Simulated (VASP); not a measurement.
A run of VASP 6.6.1 is set up as follows.

INCAR

```
  ALGO = Normal
  EDIFF = 1E-7
  EDIFFG = -0.01
  ENCUT = 500
  GGA = PE
  GGA_COMPAT = F
  IBRION = 2
  ISIF = 3
  ISMEAR = 0
  LASPH = T
  LCHARG = F
  LREAL = F
  LWAVE = F
  NELM = 120
  NELMIN = 4
  NSW = 100
  PREC = Accurate
  SIGMA = 0.1
```

File KPOINTS:

```
k-points
0
Gamma
  8 8 8
```

Contents of POSCAR:

```
SnP5
1.0
    0.0000000000      3.7901521725      3.7901521725
    3.7901521725      0.0000000000      3.7901521725
    3.7901521725      3.7901521725      0.0000000000
Sn P
1 5
Direct
    0.0000000000      0.0000000000      0.0000000000
    0.8276255723      0.3907914759      0.3907914759
    0.7500000000      0.7500000000      0.7500000000
    0.3907914759      0.3907914759      0.8276255723
    0.3907914759      0.8276255723      0.3907914759
    0.3907914759      0.3907914759      0.3907914759
```

Potentials or basis: VASP PAW PBE potentials, release 64 (Sn_d, P).

Command:

```console
$ cat potpaw_PBE.64/Sn_d/POTCAR potpaw_PBE.64/P/POTCAR > POTCAR
$ mpirun -np 1 vasp_std > vasp.out
```

(1) Predict the relaxed volume.

(2) What does it give for the space group after relaxing (to 0.1 Å)?

Results:

(1) 19.86 Å³/atom.

(2) F-43m (No. 216).

Caveat: an odd number of electrons without spin polarisation forces a metal; a magnetic or distorted state may lie lower.

Run time: the PBE cell relaxation behind this (6 atoms in its input) took 10 min (wall time) on one MPI rank of virtual AMD Turin. The host was shared with other jobs, which can slow a run.
